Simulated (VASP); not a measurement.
Here is a VASP 6.6.1 calculation.

The input INCAR:

```
SYSTEM = LuAl3N4
ALGO = Normal
EDIFF = 1E-6
ENCUT = 600
GGA = PE
GGA_COMPAT = .FALSE.
ISIF = 2
ISMEAR = 0
LASPH = .TRUE.
LCHARG = .FALSE.
LREAL = .FALSE.
LWAVE = .FALSE.
NBANDS = 68
NELM = 120
PREC = Accurate
SIGMA = 0.15
```

Contents of KPOINTS:

```
k-points
0
G
  2 2 2
  0 0 0
```

The input POSCAR:

```
LuAl3N4
1.0
    6.5700064901      0.0000000000      0.0000000000
   -3.2850032451      5.6897925235      0.0000000000
    0.0000000000      0.0000000000      5.1809869235
Lu Al N
2 6 8
Direct
    0.6666666667      0.3333333333      0.4862474570
    0.3333333333      0.6666666667     -0.0137525430
    0.3200572381      0.1600286191     -0.0030993101
    0.8399713809      0.1600286191     -0.0030993101
    0.8399713809      0.6799427619     -0.0030993101
    0.1600286191      0.3200572381      0.4969006899
    0.1600286191      0.8399713809      0.4969006899
    0.6799427619      0.8399713809      0.4969006899
    0.3042524006      0.1521262003      0.3636283648
    0.8478737997      0.1521262003      0.3636283648
    0.8478737997      0.6957475994      0.3636283648
    0.6666666667      0.3333333333      0.9221653791
    0.1521262003      0.3042524006      0.8636283648
    0.1521262003      0.8478737997      0.8636283648
    0.6957475994      0.8478737997      0.8636283648
    0.3333333333      0.6666666667      0.4221653791
```

Potentials or basis: VASP PAW PBE potentials, release 64 (Lu, Al, N).

The run is started by

```bash
$ cat potpaw_PBE.64/Lu/POTCAR potpaw_PBE.64/Al/POTCAR potpaw_PBE.64/N/POTCAR > POTCAR
$ mpirun -np 1 vasp_std > vasp.out
```

(1) Estimate the pressure.

(2) Estimate the largest force.

Results:

(1) -0.3 GPa.

(2) 0.086 eV/Å.

Caveat: the k points lie up to 0.61 Å⁻¹ apart.

The PBE single point behind this (16 atoms in its input) took 2 min of wall time on one MPI rank of Intel Xeon 8481C. The host was shared with other jobs, which can slow a run.
